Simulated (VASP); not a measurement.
# CsCd2 (Amm2) in VASP: single point with PBE

Aim: the single point of CsCd2 with PBE.

Program: VASP 6.6.1. These are calculated values, not measurements. Logs are shortened: lines on timing, memory, paths and dates and some standing lists are left out, and cuts for length are marked.

### Step 1. The cell of the first run

Symmetry: Amm2, No. 38, orthorhombic system. The conventional cell has a = 6.686 Å, b = 6.250 Å, c = 6.269 Å, α = 90.00°, β = 90.00°, γ = 90.00°. Cs (site symmetry mm2) has 8 Cd at 4.00 to 4.02 Å and 4 Cs at 4.43 Å within 5.3 Å. Cd (site symmetry m) has 4 Cd at 3.12 to 3.13 Å and 4 Cs at 4.00 to 4.02 Å within 4.1 Å.

The cell was generated, and may not be a known phase.

### Step 2. Single point, PBE

Contents of INCAR:

```
SYSTEM = CsCd2
  ALGO = Normal
  EDIFF = 1E-6
  ENCUT = 500
  GGA = PE
  GGA_COMPAT = .FALSE.
  ISIF = 2
  ISMEAR = 0
  LASPH = .TRUE.
  LCHARG = .FALSE.
  LREAL = .FALSE.
  LWAVE = .FALSE.
  NBANDS = 24
  NELM = 120
  PREC = Accurate
  SIGMA = 0.2
```

Contents of KPOINTS:

```
k-points
0
G
  3 5 5
  0 0 0
```

Contents of POSCAR:

```
CsCd2
1.0
    6.6862761198      0.0000000000      0.0000000000
    0.0000000000      3.1251121931      3.1344526705
    0.0000000000     -3.1251121931      3.1344526705
Cs Cd
1 2
Direct
    0.0000000000      0.5409264471      0.5409264471
    0.5000000000      1.0440476399      0.5439291630
    0.5000000000      0.5439291630      1.0440476399
```

Potentials or basis: VASP PAW PBE potentials, release 64 (Cs_sv, Cd).

Command:

```sh
cat potpaw_PBE.64/Cs_sv/POTCAR potpaw_PBE.64/Cd/POTCAR > POTCAR
mpirun -np 1 vasp_std > vasp.out
```

OUTCAR:

```text
SYSTEM = CsCd2
   EDIFF = 1E-6
   ENCUT = 500
   GGA = PE
   ISIF = 2
   ISMEAR = 0
   LASPH = .TRUE.
   LREAL = .FALSE.
   NELM = 120
   PREC = Accurate

 ion  position               nearest neighbor table
   1  0.000  0.541  0.541-
   2  0.500  0.044  0.544-   3 3.12   3 3.13   3 3.13   3 3.13
   3  0.500  0.544  0.044-   2 3.12   2 3.13   2 3.13   2 3.13

  LATTYP: Found a base centered orthorhombic cell.
 ALAT       =     6.2502243862
 B/A-ratio  =     1.0029888455
 C/A-ratio  =     1.0697657727

  Lattice vectors:

 A1 = (   0.0000000000,   3.1251121931,  -3.1344526705)
 A2 = (   0.0000000000,   3.1251121931,   3.1344526705)
 A3 = (   6.6862761198,   0.0000000000,   0.0000000000)

Analysis of symmetry for initial positions (statically):
=====================================================================
 Subroutine PRICEL returns:
 Original cell was already a primitive cell.

 Routine SETGRP: Setting up the symmetry group for a
 base centered orthorhombic supercell.

 Subroutine GETGRP returns: Found  4 space group operations
 (whereof  4 operations were pure point group operations)
 out of a pool of  8 trial point group operations.

The static configuration has the point symmetry C_2v.

Analysis of symmetry for dynamics (positions and initial velocities):
=====================================================================
 Subroutine PRICEL returns:
 Original cell was already a primitive cell.

 Routine SETGRP: Setting up the symmetry group for a
 base centered orthorhombic supercell.

 Subroutine GETGRP returns: Found  4 space group operations
 (whereof  4 operations were pure point group operations)
 out of a pool of  8 trial point group operations.

The dynamic configuration has the point symmetry C_2v.

 Subroutine INISYM returns: Found  4 space group operations
 (whereof  4 operations are pure point group operations),
 and found     1 'primitive' translations

----------------------------------------------------------------------------------------

                                     Primitive cell

  volume of cell :     130.9911

  direct lattice vectors                    reciprocal lattice vectors
     6.686276120  0.000000000  0.000000000     0.149560081  0.000000000  0.000000000
     0.000000000  3.125112193  3.134452670     0.000000000  0.159994256  0.159517483
     0.000000000 -3.125112193  3.134452670     0.000000000 -0.159994256  0.159517483

  length of vectors
     6.686276120  4.426185690  4.426185690     0.149560081  0.225929169  0.225929169

  position of ions in fractional coordinates (direct lattice)
     0.000000000  0.540926447  0.540926447
     0.500000000  0.044047640  0.543929163
     0.500000000  0.543929163  0.044047640

  ion indices of the primitive-cell ions
   primitive index   ion index
                 1           1
                 2           2
                 3           3

----------------------------------------------------------------------------------------

 KPOINTS: k-points

Automatic generation of k-mesh.
 Grid dimensions read from file:
 generate k-points for:    3    5    5

 Generating k-lattice:

  Cartesian coordinates                     Fractional coordinates (reciprocal lattice)
     0.049853360  0.000000000  0.000000000     0.333333333  0.000000000  0.000000000
     0.000000000  0.031998851  0.031903497     0.000000000  0.200000000  0.000000000
     0.000000000 -0.031998851  0.031903497     0.000000000  0.000000000  0.200000000

  Length of vectors
     0.049853360  0.045185834  0.045185834

  Shift w.r.t. Gamma in fractional coordinates (k-lattice)
     0.000000000  0.000000000  0.000000000

 Subroutine IBZKPT returns following result:
 ===========================================

 Found     18 irreducible k-points:

 Following reciprocal coordinates:
            Coordinates               Weight
  0.000000  0.000000  0.000000      1.000000
  0.333333  0.000000  0.000000      2.000000
  0.000000  0.200000  0.000000      4.000000
  0.333333  0.200000  0.000000      8.000000
  0.000000  0.400000 -0.000000      4.000000
  0.333333  0.400000 -0.000000      8.000000
[... 10 lines left out ...]
  0.000000 -0.400000  0.400000      2.000000
  0.333333 -0.400000  0.400000      4.000000
   k-points           NKPTS =     18   k-points in BZ     NKDIM =     18   number of bands    NBANDS=     24
   number of dos      NEDOS =    301   number of ions     NIONS =      3
   total plane-waves  NPLWV =  51200
   dimension x,y,z NGX =    50 NGY =   32 NGZ =   32
   dimension x,y,z NGXF=   100 NGYF=   64 NGZF=   64
   ions per type =               1   2
   NGX,Y,Z   is equivalent  to a cutoff of  12.43, 12.02, 12.02 a.u.
   NGXF,Y,Z  is equivalent  to a cutoff of  24.86, 24.04, 24.04 a.u.
 SYSTEM =  CsCd2
   PREC   = accura    normal or accurate (medium, high low for compatibility)
   ISTART =      0    job   : 0-new  1-cont  2-samecut
   ICHARG =      2    charge: 1-file 2-atom 10-const
   ISPIN  =      1    spin polarized calculation?
   LNONCOLLINEAR =      F non collinear calculations
   LSORBIT =      F    spin-orbit coupling
   LASPH  =      T    aspherical Exc in radial PAW
   ENCUT  =  500.0 eV  36.75 Ry    6.06 a.u.  12.19  8.07  8.07*2*pi/ulx,y,z
   NELM   =    120;   NELMIN=  2; NELMDL= -5     # of ELM steps
   EDIFF  = 0.1E-05   stopping-criterion for ELM
   LREAL  =      F    real-space projection
   EDIFFG = 0.1E-04   stopping-criterion for IOM
   NSW    =      0    number of steps for IOM
   IBRION =     -1    ionic relax: 0-MD 1-quasi-New 2-CG
   NFREE  =      0    steps in history (QN), initial steepest desc. (CG)
   ISIF   =      2    stress and relaxation
   ISYM   =      2    0-nonsym 1-usesym 2-fastsym
   POTIM  = 0.5000    time-step for ionic-motion
   TEBEG  =    0.0;   TEEND  =   0.0 temperature during run
   PSTRESS=    0.0 pullay stress
   NELECT =      33.0000    total number of electrons
   NUPDOWN=      -1.0000    fix difference up-down
   EMIN   =  10.00;   EMAX   =-10.00  energy-range for DOS
   EFERMI =   0.00;   METHOD = LEGACY
   ISMEAR =     0;   SIGMA  =   0.20  broadening in eV -4-tet -1-fermi 0-gaus
   EFERMI_NEDOS =   21; number of points for ismear=-14 and -15
   IALGO  =     38    algorithm
   IMIX   =      4    mixing-type and parameters
     AMIX     =   0.40;   BMIX     =  1.00
     AMIX_MAG =   1.60;   BMIX_MAG =  1.00
  volume/ion in A,a.u.               =      43.66       294.66
  Fermi-wavevector in a.u.,A,eV,Ry     =   1.033949  1.953879 14.545303  1.069050
  Thomas-Fermi vector in A             =   2.168220
   LORBIT       =      0    0 simple, 1 ext, 2 COOP (PROOUT), +10 PAW based schemes
   GGA     = PE    functional components
   LHFCALC =     F    Hartree Fock is set to
   AEXX    =    0.0000 exact exchange contribution
   IVDW    =     0    specifies the selected vdW correction
   LEPSILON=     F    determine dielectric tensor
   LRPA    =     F    only Hartree local field effects (RPA)
 non-spin polarized calculation
 Gauss-broadening in eV      SIGMA  =   0.20
  energy-cutoff  :      500.00
  volume of cell :      130.99
 maximum number of plane-waves:      3348
 NGX is ok and might be reduce to    50
   NGX = 25   NGY = 17   NGZ = 17

 number of electron      33.0000007 magnetization

 Free energy of the ion-electron system (eV)
  ---------------------------------------------------
  ext. energy  EPLUGINS =         0.00000000
  ---------------------------------------------------
  free energy    TOTEN  =        -2.30792334 eV

  energy without entropy =       -2.27040211  energy(sigma->0) =       -2.28916273

 E-fermi :   1.4990     XC(G=0):  -7.8725

 val. band max:        1.4525444226   @ k =   0.3333   0.4000  -0.0000
 cond. band min:       1.5026103346   @ k =   0.0000   0.2000   0.0000
 fundamental gap:      0.0500659120
 Fermi energy:         1.4990370433

 k-point     1 :       0.0000    0.0000    0.0000
  band No.  band energies     occupation
      1     -21.9789      2.00000
      2      -8.7915      2.00000
      3      -8.6421      2.00000
      4      -8.6412      2.00000
      5      -7.7688      2.00000
      6      -7.5816      2.00000
[... 16 lines left out ...]
     23       5.8508      0.00000
     24       6.0847      0.00000

 k-point     2 :       0.3333    0.0000    0.0000
  band No.  band energies     occupation
      1     -21.9786      2.00000
      2      -8.8554      2.00000
      3      -8.6517      2.00000
      4      -8.6509      2.00000
      5      -7.7688      2.00000
      6      -7.5738      2.00000
[... 16 lines left out ...]
     23       6.7824      0.00000
     24       6.7883      0.00000

 k-point     3 :       0.0000    0.2000    0.0000
  band No.  band energies     occupation
      1     -21.9679      2.00000
      2      -8.8299      2.00000
      3      -8.7783      2.00000
      4      -8.6264      2.00000
      5      -7.6736      2.00000
      6      -7.4990      2.00000
[... 16 lines left out ...]
     23       5.9780      0.00000
     24       6.3323      0.00000

 k-point     4 :       0.3333    0.2000    0.0000
  band No.  band energies     occupation
      1     -21.9676      2.00000
      2      -8.8360      2.00000
      3      -8.8169      2.00000
      4      -8.6349      2.00000
      5      -7.6738      2.00000
      6      -7.4950      2.00000
[... 16 lines left out ...]
     23       6.1563      0.00000
     24       6.9939      0.00000

 k-point     5 :       0.0000    0.4000   -0.0000
  band No.  band energies     occupation
      1     -21.9499      2.00000
      2      -9.1070      2.00000
      3      -8.7572      2.00000
      4      -8.6015      2.00000
      5      -7.4064      2.00000
      6      -7.3247      2.00000
[... 289 lines left out ...]
 k-point    16 :       0.3333    0.4000    0.4000
  band No.  band energies     occupation
      1     -21.9216      2.00000
      2      -9.0352      2.00000
      3      -9.0270      2.00000
      4      -8.6964      2.00000
      5      -7.5867      2.00000
      6      -7.4907      2.00000
[... 16 lines left out ...]
     23       6.0834      0.00000
     24       6.1164      0.00000

 k-point    17 :       0.0000   -0.4000    0.4000
  band No.  band energies     occupation
      1     -21.9216      2.00000
      2      -9.0455      2.00000
      3      -9.0411      2.00000
      4      -8.7344      2.00000
      5      -7.5758      2.00000
      6      -7.4987      2.00000
[... 16 lines left out ...]
     23       6.3798      0.00000
     24       6.4195      0.00000

 k-point    18 :       0.3333   -0.4000    0.4000
  band No.  band energies     occupation
      1     -21.9216      2.00000
      2      -9.0334      2.00000
      3      -9.0291      2.00000
      4      -8.6963      2.00000
      5      -7.5762      2.00000
      6      -7.4996      2.00000
[... 16 lines left out ...]
     23       6.0989      0.00000
     24       6.1006      0.00000

------------------------ aborting loop because EDIFF is reached ----------------------------------------

  FORCE on cell =-STRESS in cart. coord.  units (eV):
  Direction    XX          YY          ZZ          XY          YZ          ZX
  --------------------------------------------------------------------------------------
  -------------------------------------------------------------------------------------
  Total        0.2847652      0.1129656      0.0768429      0.0000000      0.0000000      0.0000000
  in kB        3.4830187      1.3817046      0.9398810      0.0000000      0.0000000      0.0000000
  external PRESSURE =       1.9348681 kB  Pullay stress =       0.0000000 kB

 VOLUME and BASIS-vectors are now :
 -----------------------------------------------------------------------------
  energy-cutoff  :      500.00
  volume of cell :      130.99
      direct lattice vectors                 reciprocal lattice vectors
     6.686276120  0.000000000  0.000000000     0.149560081  0.000000000  0.000000000
     0.000000000  3.125112193  3.134452670     0.000000000  0.159994256  0.159517483
     0.000000000 -3.125112193  3.134452670     0.000000000 -0.159994256  0.159517483

 POSITION                                       TOTAL-FORCE (eV/Angst)
 -----------------------------------------------------------------------------------
      0.00000      0.00000      3.39102         0.000000     -0.000000      0.004603
      3.34314     -1.56219      1.84299         0.000000     -0.005247     -0.002301
      3.34314      1.56219      1.84299         0.000000      0.005247     -0.002301
 -----------------------------------------------------------------------------------
    total drift:                               -0.000000      0.000002      0.000699

  FREE ENERGIE OF THE ION-ELECTRON SYSTEM (eV)
  ---------------------------------------------------
  free  energy   TOTEN  =        -2.3079233363 eV

  energy  without entropy=       -2.2704021137  energy(sigma->0) =       -2.28916273
```

Wall time 33 s (1 thread of Intel Xeon 8481C, shared host); peak memory 0.23 GiB.

What came out:

```yaml
Free_energy: -2.3079 eV
Pressure: 0.2 GPa
Largest_force: 0.006 eV/Å
Band_gap_on_the_k_mesh: zero (an odd number of electrons rules out a gap without spin polarisation)
```

Forces in eV/Å, atoms in the order of the input:
```
Cs   0.000  0.000  0.005
Cd   0.000 -0.005 -0.002
Cd   0.000  0.005 -0.002
```

Caveat: spin-orbit coupling is left out, which moves the levels of the heavy elements.

The gap in the log of VASP goes by the Fermi energy; the results here count the filled bands.